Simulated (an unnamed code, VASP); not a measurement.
MgCdTeS in VASP and in the unnamed code

The input INCAR:

```
SYSTEM = MgCdTeS
  ALGO = Normal
  EDIFF = 1E-7
  EDIFFG = -0.04
  ENCUT = 600
  GGA = PE
  GGA_COMPAT = .False.
  IBRION = 2
  ISIF = 3
  ISMEAR = 0
  LASPH = .True.
  LCHARG = .False.
  LREAL = .False.
  LWAVE = .False.
  NELM = 120
  NELMIN = 4
  NSW = 90
  PREC = Accurate
  SIGMA = 0.1
```

The input KPOINTS:

```
k-points
0
Gamma
  6 6 4
  0 0 0
```

The input POSCAR:

```
MgCdTeS
1.0
    4.7238822100      0.0000000000      0.0000000000
   -2.3619411100      4.0910020000      0.0000000000
    0.0000000000      0.0000000000      5.5006896000
Mg Cd Te S
1 1 1 1
Direct
    0.3333333300      0.6666666700      0.0046010000
    0.0000000000      0.0000000000      0.4580490000
    0.6666666700      0.3333333300      0.5612959900
    0.0000000000      0.0000000000      0.1052520000
```

Input for the unnamed code:

```yaml
crystal:
  lattice:
    - [4.72388221, 0.0, 0.0]
    - [-2.36194111, 4.091002, 0.0]
    - [0.0, 0.0, 5.5006896]
  atoms:
    - { symbol: Mg, position: [0.33333333, 0.66666667, 0.004601] }
    - { symbol: Cd, position: [0.0, 0.0, 0.458049] }
    - { symbol: Te, position: [0.66666667, 0.33333333, 0.56129599] }
    - { symbol: S, position: [0.0, 0.0, 0.105252] }
basis:
  ecutwfc: 420
kpoints:
  mp_grid: { grid: [6, 6, 4] }
hamiltonian:
  xc: pbe
scf:
  occupations: { method: gaussian, width: 0.1 }
  lower_state_search: "off"
output:
  forces: true
  stress: true
  eigenvalues: true
relax:
  adjacent_minimum: "off"
  f_tol: 0.04
  max_steps: 70
  cell: { stress_tol: 0.4 }
```

Change from the starting cell: species swapped into the SrAlGeH type (P3m1, No. 156).

Alike in both runs: task relaxation of cell and atoms; functional PBE; k mesh 6 × 6 × 4; occupations gaussian, width 0.1 eV; no spin polarisation.

|  | VASP | unnamed code |
| --- | --- | --- |
| version | VASP 6.6.1 | unnamed code |
| potentials or method | VASP PAW PBE potentials, release 64 (Mg, Cd, Te, S), cutoff 600 eV | scalar-relativistic, plane waves, PAW |
| valence electrons in the cell | 26 | 52 |

The unnamed code gave:

* gap on the k mesh at the Fermi level, each at its own relaxed structure (eV): 0.85
* relaxed volume (Å³/atom): 26.85
* relaxed cell length with the largest relative difference (Å): 7.008

Which values does VASP return?

gap on the k mesh at the Fermi level, each at its own relaxed structure (eV): 0.84; relaxed volume (Å³/atom): 26.86; relaxed cell length with the largest relative difference (Å): 6.995.

VASP's potentials hold 26 valence electrons a cell and the unnamed code's 52, so a difference there can come from the potentials and not from the codes.

Spin-orbit coupling is off throughout.

Run times:

|  | VASP | unnamed code |
| --- | --- | --- |
| wall time | not given | 41 s |
| run on | 1 core | 1 thread |
| processor | Intel Xeon 8259CL | AMD EPYC 9R45 (Zen 5) |
| launch command | `mpirun -np 1 vasp_std > vasp.out` | `dft run input.yaml --threads 1 --pin off --max-ram 2560MiB --backend cpu --events-out ev --progress --plain --runs-dir out` |

Each time is that of a single run on a shared host, so it is rough. The unnamed code's time covers its whole relaxation, of 12 steps. The unnamed code was a development build.
